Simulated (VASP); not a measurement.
# Cu3AgPt (Pm-3m) in VASP: single point with PBE

Aim: the single point of Cu3AgPt with PBE.

Program: VASP 6.6.1. These are calculated values, not measurements. Logs are shortened: lines on timing, memory, paths and dates and some standing lists are left out, and cuts for length are marked.

## Step 1: The cell of the first run

It takes space group Pm-3m (No. 221, cubic). The conventional cell has a = 4.188 Å, b = 4.188 Å, c = 4.188 Å, α = 90.00°, β = 90.00°, γ = 90.00°. Within 3.9 Å of Ag (site symmetry m-3m) lie 12 Cu at 2.96 Å and 8 Pt at 3.63 Å. Pt (site symmetry m-3m) has 6 Cu at 2.09 Å within 2.8 Å. Within 2.8 Å of Cu (site symmetry 4/mmm) lie 2 Pt at 2.09 Å.

## Step 2: Single point, PBE

Input file INCAR:

```
PREC     = Accurate       # precision mode
ENCUT    = 600            # plane-wave cutoff, eV
EDIFF    = 1E-6           # SCF threshold, eV
ISMEAR   = -1             # smearing method
SIGMA    = 0.1            # smearing width, eV
LREAL    = False          # projectors in reciprocal space
LASPH    = True           # aspherical terms in the spheres
NELM     = 120            # most SCF steps
ALGO     = Normal         # electronic algorithm
ISIF     = 2              # what is computed and relaxed
LWAVE    = False          # write WAVECAR
LCHARG   = False          # write CHGCAR
GGA      = PE             # functional
NBANDS   = 35             # bands
GGA_COMPAT= False
```

Input file KPOINTS:

```
regular mesh
0
Gamma
  4 4 4
```

Input file POSCAR:

```
Cu3AgPt
1.0
    4.1881570000      0.0000000000      0.0000000000
    0.0000000000      4.1881570000      0.0000000000
    0.0000000000      0.0000000000      4.1881570000
Ag Pt Cu
1 1 3
Direct
    0.0000000000      0.0000000000      0.0000000000
    0.5000000000      0.5000000000      0.5000000000
    0.0000000000      0.5000000000      0.5000000000
    0.5000000000      0.0000000000      0.5000000000
    0.5000000000      0.5000000000      0.0000000000
```

Potentials or basis: VASP PAW PBE potentials, release 64 (Ag, Pt, Cu).

The run is started by

```
$ cat potpaw_PBE.64/Ag/POTCAR potpaw_PBE.64/Pt/POTCAR potpaw_PBE.64/Cu/POTCAR > POTCAR
$ mpirun -np 1 vasp_std > vasp.out
```

OUTCAR:

```text
PREC = Accurate
   ENCUT = 600
   EDIFF = 1E-6
   ISMEAR = -1
   LREAL = False
   LASPH = True
   NELM = 120
   ISIF = 2
   GGA = PE

 ion  position               nearest neighbor table
   1  0.000  0.000  0.000-   3 2.96   4 2.96   5 2.96   3 2.96   4 2.96   3 2.96   5 2.96   3 2.96
                             4 2.96   5 2.96   4 2.96   5 2.96
   2  0.500  0.500  0.500-   3 2.09   4 2.09   5 2.09   5 2.09   4 2.09   3 2.09
   3  0.000  0.500  0.500-   2 2.09   2 2.09   1 2.96   1 2.96   1 2.96   1 2.96
   4  0.500  0.000  0.500-   2 2.09   2 2.09   1 2.96   1 2.96   1 2.96   1 2.96
   5  0.500  0.500  0.000-   2 2.09   2 2.09   1 2.96   1 2.96   1 2.96   1 2.96

  LATTYP: Found a simple cubic cell.
 ALAT       =     4.1881570000

  Lattice vectors:

 A1 = (   4.1881570000,   0.0000000000,   0.0000000000)
 A2 = (   0.0000000000,   4.1881570000,   0.0000000000)
 A3 = (   0.0000000000,   0.0000000000,   4.1881570000)

Analysis of symmetry for initial positions (statically):
=====================================================================
 Subroutine PRICEL returns:
 Original cell was already a primitive cell.

 Routine SETGRP: Setting up the symmetry group for a
 simple cubic supercell.

 Subroutine GETGRP returns: Found 48 space group operations
 (whereof 48 operations were pure point group operations)
 out of a pool of 48 trial point group operations.

The static configuration has the point symmetry O_h .

Analysis of symmetry for dynamics (positions and initial velocities):
=====================================================================
 Subroutine PRICEL returns:
 Original cell was already a primitive cell.

 Routine SETGRP: Setting up the symmetry group for a
 simple cubic supercell.

 Subroutine GETGRP returns: Found 48 space group operations
 (whereof 48 operations were pure point group operations)
 out of a pool of 48 trial point group operations.

The dynamic configuration has the point symmetry O_h .

 Subroutine INISYM returns: Found 48 space group operations
 (whereof 48 operations are pure point group operations),
 and found     1 'primitive' translations

----------------------------------------------------------------------------------------

                                     Primitive cell

  volume of cell :      73.4630

  direct lattice vectors                    reciprocal lattice vectors
     4.188157000  0.000000000  0.000000000     0.238768508  0.000000000  0.000000000
     0.000000000  4.188157000  0.000000000     0.000000000  0.238768508  0.000000000
     0.000000000  0.000000000  4.188157000     0.000000000  0.000000000  0.238768508

  length of vectors
     4.188157000  4.188157000  4.188157000     0.238768508  0.238768508  0.238768508

  position of ions in fractional coordinates (direct lattice)
     0.000000000  0.000000000  0.000000000
     0.500000000  0.500000000  0.500000000
     0.000000000  0.500000000  0.500000000
     0.500000000  0.000000000  0.500000000
     0.500000000  0.500000000  0.000000000

  ion indices of the primitive-cell ions
   primitive index   ion index
                 1           1
                 2           2
                 3           3
                 4           4
                 5           5

----------------------------------------------------------------------------------------

 KPOINTS: regular mesh

Automatic generation of k-mesh.
 Grid dimensions read from file:
 generate k-points for:    4    4    4

 Generating k-lattice:

  Cartesian coordinates                     Fractional coordinates (reciprocal lattice)
     0.059692127  0.000000000  0.000000000     0.250000000  0.000000000  0.000000000
     0.000000000  0.059692127  0.000000000     0.000000000  0.250000000  0.000000000
     0.000000000  0.000000000  0.059692127     0.000000000  0.000000000  0.250000000

  Length of vectors
     0.059692127  0.059692127  0.059692127

  Shift w.r.t. Gamma in fractional coordinates (k-lattice)
     0.000000000  0.000000000  0.000000000

 Subroutine IBZKPT returns following result:
 ===========================================

 Found     10 irreducible k-points:

 Following reciprocal coordinates:
            Coordinates               Weight
  0.000000  0.000000  0.000000      1.000000
  0.250000  0.000000  0.000000      6.000000
  0.500000  0.000000  0.000000      3.000000
  0.250000  0.250000  0.000000     12.000000
  0.500000  0.250000  0.000000     12.000000
  0.500000  0.500000  0.000000      3.000000
  0.250000  0.250000  0.250000      8.000000
  0.500000  0.250000  0.250000     12.000000
  0.500000  0.500000  0.250000      6.000000
  0.500000  0.500000  0.500000      1.000000
   k-points           NKPTS =     10   k-points in BZ     NKDIM =     10   number of bands    NBANDS=     35
   number of dos      NEDOS =    301   number of ions     NIONS =      5
   total plane-waves  NPLWV =  46656
   dimension x,y,z NGX =    36 NGY =   36 NGZ =   36
   dimension x,y,z NGXF=    72 NGYF=   72 NGZF=   72
   ions per type =               1   1   3
   NGX,Y,Z   is equivalent  to a cutoff of  14.29, 14.29, 14.29 a.u.
   NGXF,Y,Z  is equivalent  to a cutoff of  28.58, 28.58, 28.58 a.u.
 SYSTEM =  unknown system
   PREC   = accura    normal or accurate (medium, high low for compatibility)
   ISTART =      0    job   : 0-new  1-cont  2-samecut
   ICHARG =      2    charge: 1-file 2-atom 10-const
   ISPIN  =      1    spin polarized calculation?
   LNONCOLLINEAR =      F non collinear calculations
   LSORBIT =      F    spin-orbit coupling
   LASPH  =      T    aspherical Exc in radial PAW
   ENCUT  =  600.0 eV  44.10 Ry    6.64 a.u.   8.36  8.36  8.36*2*pi/ulx,y,z
   NELM   =    120;   NELMIN=  2; NELMDL= -5     # of ELM steps
   EDIFF  = 0.1E-05   stopping-criterion for ELM
   LREAL  =      F    real-space projection
   EDIFFG = 0.1E-04   stopping-criterion for IOM
   NSW    =      0    number of steps for IOM
   IBRION =     -1    ionic relax: 0-MD 1-quasi-New 2-CG
   NFREE  =      0    steps in history (QN), initial steepest desc. (CG)
   ISIF   =      2    stress and relaxation
   ISYM   =      2    0-nonsym 1-usesym 2-fastsym
   POTIM  = 0.5000    time-step for ionic-motion
   TEBEG  =    0.0;   TEEND  =   0.0 temperature during run
   PSTRESS=    0.0 pullay stress
   NELECT =      54.0000    total number of electrons
   NUPDOWN=      -1.0000    fix difference up-down
   EMIN   =  10.00;   EMAX   =-10.00  energy-range for DOS
   EFERMI =   0.00;   METHOD = LEGACY
   ISMEAR =    -1;   SIGMA  =   0.10  broadening in eV -4-tet -1-fermi 0-gaus
   EFERMI_NEDOS =   21; number of points for ismear=-14 and -15
   IALGO  =     38    algorithm
   IMIX   =      4    mixing-type and parameters
     AMIX     =   0.40;   BMIX     =  1.00
     AMIX_MAG =   1.60;   BMIX_MAG =  1.00
  volume/ion in A,a.u.               =      14.69        99.15
  Fermi-wavevector in a.u.,A,eV,Ry     =   1.477462  2.791999 29.700095  2.182895
  Thomas-Fermi vector in A             =   2.591864
   LORBIT       =      0    0 simple, 1 ext, 2 COOP (PROOUT), +10 PAW based schemes
   GGA     = PE    functional components
   LHFCALC =     F    Hartree Fock is set to
   AEXX    =    0.0000 exact exchange contribution
   IVDW    =     0    specifies the selected vdW correction
   LEPSILON=     F    determine dielectric tensor
   LRPA    =     F    only Hartree local field effects (RPA)
 non-spin polarized calculation
  energy-cutoff  :      600.00
  volume of cell :       73.46
 maximum number of plane-waves:      2469
 NGX is ok and might be reduce to    36

 number of electron      54.0000045 magnetization

 Free energy of the ion-electron system (eV)
  ---------------------------------------------------
  ext. energy  EPLUGINS =         0.00000000
  ---------------------------------------------------
  free energy    TOTEN  =       -12.22672018 eV

  energy without entropy =      -12.14765967  energy(sigma->0) =      -12.18718993

 E-fermi :   7.6219     XC(G=0): -12.0327

 val. band max:        7.5221648347   @ k =   0.2500   0.2500   0.0000
 cond. band min:       7.6691654376   @ k =   0.5000   0.0000   0.0000
 fundamental gap:      0.1470006029
 Fermi energy:         7.6218809396

 k-point     1 :       0.0000    0.0000    0.0000
  band No.  band energies     occupation
      1      -1.2996      2.00000
      2       0.1627      2.00000
      3       0.1627      2.00000
      4       1.0830      2.00000
      5       1.0830      2.00000
      6       1.0830      2.00000
[... 27 lines left out ...]
     34      15.9130      0.00000
     35      15.9130      0.00000

 k-point     2 :       0.2500    0.0000    0.0000
  band No.  band energies     occupation
      1      -0.8104      2.00000
      2       0.1975      2.00000
      3       0.7877      2.00000
      4       1.1515      2.00000
      5       1.3536      2.00000
      6       1.3536      2.00000
[... 27 lines left out ...]
     34      15.3300      0.00000
     35      15.9806      0.00000

 k-point     3 :       0.5000    0.0000    0.0000
  band No.  band energies     occupation
      1      -0.2766      2.00000
      2       0.2319      2.00000
      3       1.2260      2.00000
      4       1.7271      2.00000
      5       1.7271      2.00000
      6       2.0939      2.00000
[... 27 lines left out ...]
     34      14.1936      0.00000
     35      16.0024      0.00000
[... 191 lines left out ...]
 k-point     9 :       0.5000    0.5000    0.2500
  band No.  band energies     occupation
      1       1.0564      2.00000
      2       1.9341      2.00000
      3       1.9341      2.00000
      4       2.1992      2.00000
      5       2.4433      2.00000
      6       2.9274      2.00000
[... 27 lines left out ...]
     34      19.3663      0.00000
     35      19.3663      0.00000

 k-point    10 :       0.5000    0.5000    0.5000
  band No.  band energies     occupation
      1       2.4060      2.00000
      2       2.4060      2.00000
      3       2.4060      2.00000
      4       2.5809      2.00000
      5       2.5809      2.00000
      6       2.5809      2.00000
[... 27 lines left out ...]
     34      22.3353      0.00000
     35      22.3353      0.00000

------------------------ aborting loop because EDIFF is reached ----------------------------------------

  FORCE on cell =-STRESS in cart. coord.  units (eV):
  Direction    XX          YY          ZZ          XY          YZ          ZX
  --------------------------------------------------------------------------------------
  -------------------------------------------------------------------------------------
  Total       25.3798553     25.3798553     25.3798553     -0.0000000      0.0000000     -0.0000000
  in kB      553.5168726    553.5168726    553.5168726     -0.0000000      0.0000000     -0.0000000
  external PRESSURE =     553.5168726 kB  Pullay stress =       0.0000000 kB

 VOLUME and BASIS-vectors are now :
 -----------------------------------------------------------------------------
  energy-cutoff  :      600.00
  volume of cell :       73.46
      direct lattice vectors                 reciprocal lattice vectors
     4.188157000  0.000000000  0.000000000     0.238768508  0.000000000  0.000000000
     0.000000000  4.188157000  0.000000000     0.000000000  0.238768508  0.000000000
     0.000000000  0.000000000  4.188157000     0.000000000  0.000000000  0.238768508

 POSITION                                       TOTAL-FORCE (eV/Angst)
 -----------------------------------------------------------------------------------
      0.00000      0.00000      0.00000         0.000000      0.000000      0.000000
      2.09408      2.09408      2.09408         0.000000      0.000000      0.000000
      0.00000      2.09408      2.09408         0.000000      0.000000      0.000000
      2.09408      0.00000      2.09408         0.000000      0.000000      0.000000
      2.09408      2.09408      0.00000         0.000000      0.000000      0.000000
 -----------------------------------------------------------------------------------
    total drift:                                0.000000      0.000000      0.000000

  FREE ENERGIE OF THE ION-ELECTRON SYSTEM (eV)
  ---------------------------------------------------
  free  energy   TOTEN  =       -12.2267201843 eV

  energy  without entropy=      -12.1476596708  energy(sigma->0) =      -12.18718993
```

Wall time 45 s (1 thread of Intel Xeon 8481C, shared host); peak memory 0.22 GiB.

What came out:

| Quantity | Value |
| --- | --- |
| Free energy | -12.2267 eV |
| Pressure | 55.4 GPa |
| Band gap on the k mesh | zero (bands 27 and 28 overlap by 1.84 eV) |

Caveat: the k points lie up to 0.38 Å⁻¹ apart, too coarse for converged energies and pressures of a metal; spin-orbit coupling is left out, which moves the levels of the heavy elements.

The gap in the log of VASP goes by the Fermi energy; the results here count the filled bands.